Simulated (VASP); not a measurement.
# BAs (R3m) in VASP: a series of runs

Runs on BAs. Level: PBE. Tasks: single point.

Program: VASP 6.6.1. These are calculated values, not measurements. Logs are shortened: lines on timing, memory, paths and dates and some standing lists are left out, and cuts for length are marked.

**1. The cell of the first run**

The structure is trigonal, space group R3m (No. 160). The conventional cell has a = 3.378 Å, b = 3.378 Å, c = 8.274 Å, α = 90.00°, β = 90.00°, γ = 120.00°. Within 2.6 Å of B (site symmetry 3m) lie 4 As at 1.94 to 2.11 Å. As (site symmetry 3m) has 4 B at 1.94 to 2.11 Å within 2.6 Å.

**2. Single point, PBE (shortest bond scaled by 0.94)**

File INCAR:

```
PREC = Accurate
ENCUT = 520
EDIFF = 1E-6
ISMEAR = -1
SIGMA = 0.05
LREAL = F
LASPH = T
NELM = 80
ALGO = Normal
ISIF = 2
LWAVE = F
LCHARG = F
GGA = PE
NBANDS = 11
```

File KPOINTS:

```
Automatic mesh
0
Gamma
  11 11 11
```

File POSCAR:

```
BAs
1.0
    0.0000000000      2.3885000000      2.3885000000
    2.3885000000      0.0000000000      2.3885000000
    2.3885000000      2.3885000000      0.0000000000
B As
1 1
Direct
   -0.0225000000      0.0075000000      0.0075000000
    0.2725000000      0.2425000000      0.2425000000
```

Potentials or basis: VASP PAW PBE potentials, release 64 (B, As).

The run is started by

```sh
$ cat potpaw_PBE.64/B/POTCAR potpaw_PBE.64/As/POTCAR > POTCAR
$ mpirun -np 1 vasp_std > vasp.out
```

OUTCAR:

```text
PREC = Accurate
   ENCUT = 520
   EDIFF = 1E-6
   ISMEAR = -1
   LREAL = F
   LASPH = T
   NELM = 80
   ISIF = 2
   GGA = PE

 ion  position               nearest neighbor table
   1  0.977  0.008  0.008-   2 1.94   2 2.11   2 2.11   2 2.11
   2  0.273  0.242  0.242-   1 1.94   1 2.11   1 2.11   1 2.11

  LATTYP: Found a face centered cubic cell.
 ALAT       =     4.7770000000

  Lattice vectors:

 A1 = (   0.0000000000,   2.3885000000,   2.3885000000)
 A2 = (   2.3885000000,   0.0000000000,   2.3885000000)
 A3 = (   2.3885000000,   2.3885000000,   0.0000000000)

Analysis of symmetry for initial positions (statically):
=====================================================================
 Subroutine PRICEL returns:
 Original cell was already a primitive cell.

 Routine SETGRP: Setting up the symmetry group for a
 face centered cubic supercell.

 Subroutine GETGRP returns: Found  6 space group operations
 (whereof  6 operations were pure point group operations)
 out of a pool of 48 trial point group operations.

The static configuration has the point symmetry C_3v.

Analysis of symmetry for dynamics (positions and initial velocities):
=====================================================================
 Subroutine PRICEL returns:
 Original cell was already a primitive cell.

 Routine SETGRP: Setting up the symmetry group for a
 face centered cubic supercell.

 Subroutine GETGRP returns: Found  6 space group operations
 (whereof  6 operations were pure point group operations)
 out of a pool of 48 trial point group operations.

The dynamic configuration has the point symmetry C_3v.

 Subroutine INISYM returns: Found  6 space group operations
 (whereof  6 operations are pure point group operations),
 and found     1 'primitive' translations

----------------------------------------------------------------------------------------

                                     Primitive cell

  volume of cell :      27.2525

  direct lattice vectors                    reciprocal lattice vectors
     0.000000000  2.388500000  2.388500000    -0.209336404  0.209336404  0.209336404
     2.388500000  0.000000000  2.388500000     0.209336404 -0.209336404  0.209336404
     2.388500000  2.388500000  0.000000000     0.209336404  0.209336404 -0.209336404
[... 87 lines left out ...]
   NSW    =      0    number of steps for IOM
   IBRION =     -1    ionic relax: 0-MD 1-quasi-New 2-CG
   NFREE  =      0    steps in history (QN), initial steepest desc. (CG)
   ISIF   =      2    stress and relaxation
   ISYM   =      2    0-nonsym 1-usesym 2-fastsym
   POTIM  = 0.5000    time-step for ionic-motion
   TEBEG  =    0.0;   TEEND  =   0.0 temperature during run
   PSTRESS=    0.0 pullay stress
   NELECT =       8.0000    total number of electrons
   NUPDOWN=      -1.0000    fix difference up-down
   EMIN   =  10.00;   EMAX   =-10.00  energy-range for DOS
   EFERMI =   0.00;   METHOD = LEGACY
   ISMEAR =    -1;   SIGMA  =   0.05  broadening in eV -4-tet -1-fermi 0-gaus
   EFERMI_NEDOS =   21; number of points for ismear=-14 and -15
   IALGO  =     38    algorithm
   IMIX   =      4    mixing-type and parameters
     AMIX     =   0.40;   BMIX     =  1.00
     AMIX_MAG =   1.60;   BMIX_MAG =  1.00
  volume/ion in A,a.u.               =      13.63        91.95
  Fermi-wavevector in a.u.,A,eV,Ry     =   1.088018  2.056057 16.106360  1.183784
  Thomas-Fermi vector in A             =   2.224191
   LORBIT       =      0    0 simple, 1 ext, 2 COOP (PROOUT), +10 PAW based schemes
   GGA     = PE    functional components
   LHFCALC =     F    Hartree Fock is set to
   AEXX    =    0.0000 exact exchange contribution
   IVDW    =     0    specifies the selected vdW correction
   LEPSILON=     F    determine dielectric tensor
   LRPA    =     F    only Hartree local field effects (RPA)
 non-spin polarized calculation
  energy-cutoff  :      520.00
  volume of cell :       27.25
 maximum number of plane-waves:       751
 NGX is ok and might be reduce to    28
   NGX = 13   NGY = 13   NGZ = 13

 number of electron       8.0000000 magnetization

 Free energy of the ion-electron system (eV)
  ---------------------------------------------------
  ext. energy  EPLUGINS =         0.00000000
  ---------------------------------------------------
  free energy    TOTEN  =       -11.25889934 eV

  energy without entropy =      -11.25888345  energy(sigma->0) =      -11.25889140

 E-fermi :   6.8930     XC(G=0): -10.5858

 val. band max:        6.6483160898   @ k =   0.0000   0.0000   0.0000
 cond. band min:       7.2213158952   @ k =   0.4545   0.4545   0.0000
 fundamental gap:      0.5729998054
 Fermi energy:         6.8930406077

 k-point     1 :       0.0000    0.0000    0.0000
  band No.  band energies     occupation
      1      -9.2966      2.00000
      2       5.1407      2.00000
      3       6.6483      1.98514
      4       6.6483      1.98514
      5       8.9642      0.00000
      6       8.9642      0.00000
      7      10.1992      0.00000
      8      10.8083      0.00000
      9      15.6737      0.00000
     10      19.0709      0.00000
     11      19.0709      0.00000
[... 309 lines left out ...]
 k-point    24 :       0.0909    0.0000    0.4545
  band No.  band energies     occupation
      1      -6.7102      2.00000
      2      -1.8857      2.00000
      3       3.2154      2.00000
      4       4.4063      2.00000
      5       9.1845      0.00000
      6      10.7754      0.00000
      7      11.3733      0.00000
      8      14.7770      0.00000
      9      18.0184      0.00000
     10      19.5611      0.00000
     11      21.3052      0.00000

 [... further k-points ...]

------------------------ aborting loop because EDIFF is reached ----------------------------------------

  FORCE on cell =-STRESS in cart. coord.  units (eV):
  Direction    XX          YY          ZZ          XY          YZ          ZX
  --------------------------------------------------------------------------------------
  -------------------------------------------------------------------------------------
  Total        0.7933445      0.7933445      0.7933445     -0.7052399      0.7052399     -0.7052399
  in kB       46.6408696     46.6408696     46.6408696    -41.4611852     41.4611852    -41.4611852
  external PRESSURE =      46.6408696 kB  Pullay stress =       0.0000000 kB

 VOLUME and BASIS-vectors are now :
 -----------------------------------------------------------------------------
  energy-cutoff  :      520.00
  volume of cell :       27.25
      direct lattice vectors                 reciprocal lattice vectors
     0.000000000  2.388500000  2.388500000    -0.209336404  0.209336404  0.209336404
     2.388500000  0.000000000  2.388500000     0.209336404 -0.209336404  0.209336404
     2.388500000  2.388500000  0.000000000     0.209336404  0.209336404 -0.209336404

 POSITION                                       TOTAL-FORCE (eV/Angst)
 -----------------------------------------------------------------------------------
      0.03583      2.35267      2.35267        -1.462456      1.462456      1.462456
      1.15842      1.23008      1.23008         1.462456     -1.462456     -1.462456
 -----------------------------------------------------------------------------------
    total drift:                               -0.000032      0.000032      0.000032

  FREE ENERGIE OF THE ION-ELECTRON SYSTEM (eV)
  ---------------------------------------------------
  free  energy   TOTEN  =       -11.2588993447 eV

  energy  without entropy=      -11.2588834466  energy(sigma->0) =      -11.25889140
```

OSZICAR:

```text
N       E                     dE             d eps       ncg     rms          rms(c)
DAV:   1     0.124133160821E+02    0.12413E+02   -0.38302E+03  3220   0.645E+02
DAV:   2    -0.112071965129E+02   -0.23621E+02   -0.22540E+02  4256   0.104E+02
DAV:   3    -0.119043335180E+02   -0.69714E+00   -0.69554E+00  4033   0.168E+01
DAV:   4    -0.119061282719E+02   -0.17948E-02   -0.17947E-02  3566   0.979E-01
DAV:   5    -0.119061310104E+02   -0.27386E-05   -0.27387E-05  3850   0.408E-02    0.498E+00
DAV:   6    -0.113246407349E+02    0.58149E+00   -0.16382E+00  3473   0.518E+00    0.242E+00
DAV:   7    -0.112655489671E+02    0.59092E-01   -0.18883E-01  3822   0.215E+00    0.100E+00
DAV:   8    -0.112584380880E+02    0.71109E-02   -0.20976E-02  3671   0.814E-01    0.102E-01
DAV:   9    -0.112587381214E+02   -0.30003E-03   -0.78986E-04  3676   0.163E-01    0.598E-02
DAV:  10    -0.112588934600E+02   -0.15534E-03   -0.19696E-04  3438   0.860E-02    0.128E-02
DAV:  11    -0.112588991094E+02   -0.56493E-05   -0.55034E-06  3997   0.158E-02    0.106E-02
DAV:  12    -0.112588993447E+02   -0.23530E-06   -0.27893E-06  3404   0.928E-03
   1 F= -.11258899E+02 E0= -.11258891E+02  d E =-.158981E-04
```

Wall time 42 s (1 thread of AMD EPYC 7R13 (Zen 3), shared host); peak memory 0.16 GiB.

What came out:

| Item | Value |
| --- | --- |
| Free energy | -11.2589 eV |
| Pressure | 4.7 GPa |
| Largest force | 2.533 eV/Å |
| Band gap on the k mesh | 0.57 eV, indirect (least direct gap 2.32 eV) |

Forces in eV/Å, atoms in the order of the input:
```
B   -1.462  1.462  1.462
As   1.462 -1.462 -1.462
```

Stress tensor (GPa, compression positive):
```
 4.66 -4.15 -4.15
-4.15  4.66  4.15
-4.15  4.15  4.66
```

Caveat: the cell differs from its parent crystal (shortest bond scaled by 0.94); forces of over 1 eV/Å act on the atoms, so gaps and moduli don't describe the material at rest. A k mesh can miss the band edges.

**3. Single point, PBE**

File INCAR:

```
PREC = Accurate
ENCUT = 520
EDIFF = 1E-6
ISMEAR = -4
SIGMA = 0.1
LREAL = F
LASPH = T
NELM = 60
ALGO = Normal
ISIF = 2
LWAVE = F
LCHARG = T
GGA = PE
LELF = T
LVHAR = T
NBANDS = 11
```

File KPOINTS:

```
regular mesh
0
Gamma
  11 11 11
```

POSCAR is that of step 2.

Potentials or basis: VASP PAW PBE potentials, release 64 (B, As).

The run is started by

```sh
$ cat potpaw_PBE.64/B/POTCAR potpaw_PBE.64/As/POTCAR > POTCAR
$ mpirun -np 1 vasp_std > vasp.out
```

Run time: 42 s. Hardware: 1 thread of AMD EPYC 7R13 (Zen 3), shared host; peak memory 0.16 GiB.

Results (log left out):

```yaml
Free_energy: -11.2589 eV
Pressure: 4.7 GPa
Largest_force: 2.533 eV/Å
Band_gap_on_the_k_mesh: 0.57 eV, indirect (least direct gap 2.32 eV)
```

Forces on the atoms (eV/Å):
```
B   -1.463  1.463  1.463
As   1.463 -1.463 -1.463
```

Stress tensor (GPa, compression positive):
```
 4.66 -4.15 -4.15
-4.15  4.66  4.15
-4.15  4.15  4.66
```

Levels at points of the mesh, in eV from the valence-band top:
```tsv
k point	band 1	band 2	band 3	band 4	band 5	band 6	band 7	band 8
(0.00, 0.00, 0.00)	-15.94	-1.51	0.00	0.00	2.32	2.32	3.55	4.16
```

Caveat: forces of over 1 eV/Å act on the atoms, so gaps and moduli don't describe the material at rest. PBE gaps usually lie below the measured ones, often by a third to a half.
